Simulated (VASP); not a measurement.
A run of VASP 6.6.1 is set up as follows.

Contents of INCAR:

```
SYSTEM = Ni
ALGO = Normal ; EDIFF = 1E-6
ENCUT = 600 ; GGA = PS
GGA_COMPAT = .FALSE. ; ISIF = 2
ISMEAR = 0 ; ISPIN = 2
LASPH = .TRUE. ; LCHARG = .FALSE.
LMAXMIX = 4 ; LORBIT = 11
LREAL = .FALSE. ; LWAVE = .FALSE.
MAGMOM = 0.73 ; NBANDS = 15
NELM = 200 ; PREC = Accurate
SIGMA = 0.1
```

The input KPOINTS:

```
k-points
0
G
  20 20 20
  0 0 0
```

File POSCAR:

```
Ni
1.0
    0.0000000000      1.7315746356      1.7315746356
    1.7315746356      0.0000000000      1.7315746356
    1.7315746356      1.7315746356      0.0000000000
Ni
1
Direct
    0.0000000000      0.0000000000      0.0000000000
```

Potentials or basis: VASP PAW PBE potentials, release 64 (Ni).

The run is started by

```bash
$ cat potpaw_PBE.64/Ni/POTCAR > POTCAR
$ mpirun -np 1 vasp_std > vasp.out
```

Question: Estimate the net moment.

Answer: 0.62 μB per cell.

Question: Estimate the site moments.

Answer: Ni +0.63 μB.

Question: Predict the pressure.

Answer: -0.2 GPa.

Caveat: the PAW data sets were made with another functional, which shifts forces and pressure a little.

The PBEsol single point behind this needed 94 s of wall time on one MPI rank of Intel Xeon 8481C. The host was shared with other jobs.
